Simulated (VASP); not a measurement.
Set up this calculation in VASP 6.6.1, as the native input.

- Task: single point
- Functional: PBE
- Potentials or basis: VASP PAW PBE potentials, release 64 (Li_sv, Si, N)
- Cutoff: 520 eV
- k mesh: 4 × 4 × 4
- Occupations: gaussian, width 0.1 eV
- Spin: no spin polarisation
- Dipole correction: no
- Further INCAR settings: ALGO = Normal; EDIFF = 1e-06; NBANDS = 20

The structure of Li3SiN2 lies in POSCAR:

```
Li3SiN2
1.0
    4.2561432648      0.0000000000      0.0000000000
    0.0000000000      4.2561432648      0.0000000000
    0.0000000000      0.0000000000      3.5391002929
Li Si N
3 1 2
Direct
    0.5000000000      0.5000000000      0.5000000000
    0.0000000000      0.5000000000      0.5000000000
    0.5000000000      0.0000000000      0.5000000000
    0.0000000000      0.0000000000      0.0000000000
    0.0000000000      0.0000000000      0.5000000000
    0.5000000000      0.5000000000      0.0000000000
```

The cell was generated, and may not be a known phase.

One way to write it, as run:

INCAR

```
SYSTEM = Li3SiN2
  PREC = Accurate
  ENCUT = 520
  EDIFF = 1E-6
  ISMEAR = 0
  SIGMA = 0.1
  LREAL = .False.
  LASPH = .True.
  NELM = 80
  ALGO = Normal
  ISIF = 2
  LWAVE = .False.
  LCHARG = .False.
  GGA = PE
  NBANDS = 20
```

KPOINTS

```
regular mesh
0
Gamma
  4 4 4
  0 0 0
```

Potentials or basis: VASP PAW PBE potentials, release 64 (Li_sv, Si, N).

Command:

```console
$ cat potpaw_PBE.64/Li_sv/POTCAR potpaw_PBE.64/Si/POTCAR potpaw_PBE.64/N/POTCAR > POTCAR
$ mpirun -np 1 vasp_std > vasp.out
```

It gave:

```yaml
Band_gap_on_the_k_mesh: zero (an odd number of electrons rules out a gap without spin polarisation)
```

Caveat: the k points lie up to 0.44 Å⁻¹ apart, too coarse for converged energies and pressures of a metal; an odd number of electrons without spin polarisation forces a metal; a magnetic or distorted state may lie lower.

It took 8.9 s on 1 thread of Intel(R) Xeon(R) Platinum 8559C (Emerald Rapids) (shared host), peak memory 0.17 GiB.
